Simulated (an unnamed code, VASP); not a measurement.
# Two plane-wave programs on Sr2Ge2As

```
Sr Ge As
1.0
     5.05557    0.00000    0.00000
    -2.52779    4.37825    0.00000
     0.00000    0.00000    7.82478
Sr Ge As
2 2 1
Direct
  0.33333 0.66667 0.70453
  0.66667 0.33333 0.29547
  0.00000 0.00000 0.14771
  0.00000 0.00000 0.85229
  0.00000 0.00000 0.50000
```

Alike in both runs: functional PBE; k mesh 12 × 12 × 6; occupations gaussian, width 0.1 eV; no spin polarisation.

The unnamed code relaxed the structure, and its values are those at the end. VASP's run is a single point on that final structure, the one shown.

|  | VASP | unnamed code |
| --- | --- | --- |
| version | VASP 6.6.1 | unnamed code |
| potentials or method | VASP PAW PBE potentials, release 64 (Sr_sv, Ge_d, As) | scalar-relativistic, plane waves, PAW |
| plane-wave cutoff (eV) | 520 | 420 |
| valence electrons in the cell | 53 | 63 |

|  | VASP | unnamed code | unnamed code less VASP |
| --- | --- | --- | --- |
| gap on the k mesh at the Fermi level (eV) | none | none | - |
| pressure (GPa) | 0.1 | 0.0 | -0.06 |
| rms of the force components (eV/Å) | 0.002 | 0.003 | +0.0012 |

A gap of «none» marks a metal or a gap that the smearing closes. With one functional, cell and mesh, what is left measures potentials, basis and numerics. VASP's potentials hold 53 valence electrons a cell and the unnamed code's 63, so a difference there can come from the potentials and not from the codes.

Run times:

- unnamed code: 284 s of wall time on 1 thread of an Intel Xeon Platinum 8259CL (Skylake/Cascade Lake), started by `dft run input.yaml --threads 1 --pin off --max-ram 2560MiB --backend cpu --events-out ev --progress --plain --runs-dir out`.

Each time is that of a single run on a shared host, so it is rough. The unnamed code's time covers its whole relaxation, of 5 steps. The unnamed code was a development build.
